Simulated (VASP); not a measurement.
The system is CaS2.

```
CELL_PARAMETERS angstrom
2.35267 -2.35267 0.00000
2.35267 2.35267 0.00000
-1.17633 0.00000 4.38801
ATOMIC_POSITIONS crystal
Ca 0.50000 0.50000 0.50000
S 0.00000 0.50000 0.00000
S 0.50000 0.00000 0.00000
```

* Program: VASP 6.6.1
* Task: relaxation of cell and atoms
* Functional: PBE
* Potentials or basis: VASP PAW PBE potentials, release 64 (Ca_sv, S)
* Cutoff: 600 eV
* k mesh: 6 × 6 × 4
* Occupations: gaussian, width 0.1 eV
* Spin: no spin polarisation

At the start: pressure 31.4 GPa; volume 16.19 Å³/atom.

Task: Where does the relaxation end?

Result: Over 31 steps the energy falls by 1149.1 meV/atom and the volume is 22.75 Å³/atom (+40.5 %); space group C2/m (No. 12, to 0.1 Å) before, Cmmm (No. 65, to 0.1 Å).

Step by step:
| step | energy change (eV) | largest force (eV/Å) | pressure (GPa) | volume (Å³) |
| --- | --- | --- | --- | --- |
| 1 | 0.0000 | 0.0000 | 31.40 | 48.58 |
| 2 | -1.9817 | 0.0000 | -3.48 | 74.16 |
| 3 | -1.9872 | 0.0000 | -2.38 | 72.19 |
| 4 | -2.6119 | 0.0000 | -2.29 | 72.61 |
| 5 | -2.7019 | 0.0000 | -2.01 | 72.49 |
| 6 | -2.7160 | 0.0000 | -1.79 | 72.38 |
| 7 | -2.8104 | 0.0000 | -0.36 | 69.37 |
| 8 | -2.8508 | 0.0000 | 1.45 | 66.66 |
| 9 | -2.8519 | 0.0000 | 1.99 | 65.98 |
| 10 | -2.8951 | 0.0000 | 0.39 | 67.46 |
| 11 | -2.8959 | 0.0000 | 0.19 | 67.70 |
| 12 | -2.9301 | 0.0000 | -0.57 | 68.54 |
| 13 | -3.1727 | 0.0000 | -2.35 | 70.66 |
| 14 | -2.5460 | 0.0000 | 1.11 | 72.75 |
| 15 | -3.2486 | 0.0000 | -2.56 | 71.37 |
| 16 | -3.2525 | 0.0000 | -2.53 | 71.52 |
| 17 | -3.2609 | 0.0000 | -2.46 | 71.57 |
| 18 | -3.2681 | 0.0000 | -2.25 | 71.65 |
| 19 | -3.2814 | 0.0000 | -2.13 | 71.45 |
| 20 | -3.3178 | 0.0000 | -1.74 | 70.82 |
| 21 | -3.3746 | 0.0000 | -0.89 | 69.55 |
| 22 | -3.4199 | 0.0000 | 1.16 | 66.98 |
| 23 | -3.4260 | 0.0000 | 0.81 | 67.36 |
| 24 | -3.4362 | 0.0000 | -0.21 | 68.53 |
| 25 | -3.4371 | 0.0000 | -0.55 | 68.97 |
| 26 | -3.4408 | 0.0000 | -0.40 | 68.78 |
| 27 | -3.4439 | 0.0000 | -0.09 | 68.46 |
| 28 | -3.4441 | 0.0000 | 0.02 | 68.35 |
| 29 | -3.4461 | 0.0000 | 0.06 | 68.24 |
| 30 | -3.4468 | 0.0000 | 0.11 | 68.11 |
| 31 | -3.4472 | 0.0000 | 0.00 | 68.24 |

Final structure:
```cif
data_structure
_symmetry_space_group_name_H-M 'P 1'
_symmetry_Int_Tables_number 1
_cell_length_a 4.3531
_cell_length_b 4.3531
_cell_length_c 3.8566
_cell_angle_alpha 90.003
_cell_angle_beta 90.003
_cell_angle_gamma 110.962
_cell_volume 68.24
loop_
_atom_site_label
_atom_site_type_symbol
_atom_site_fract_x
_atom_site_fract_y
_atom_site_fract_z
_atom_site_occupancy
Ca1 Ca 0.50000 0.50000 0.50000 1
S1 S 0.00000 0.50000 0.00000 1
S2 S 0.50000 0.00000 0.00000 1
```

Caveat: the volume moved by over 15 % at a fixed basis, so the end points are rough.

Run time: the PBE cell relaxation behind this (3 atoms in its input) took 4.8 min of wall time on one MPI rank of Intel Xeon 6975P-C (Granite Rapids). Launch command: `mpirun -np 1 vasp_std > vasp.out`. The host was shared with other jobs.
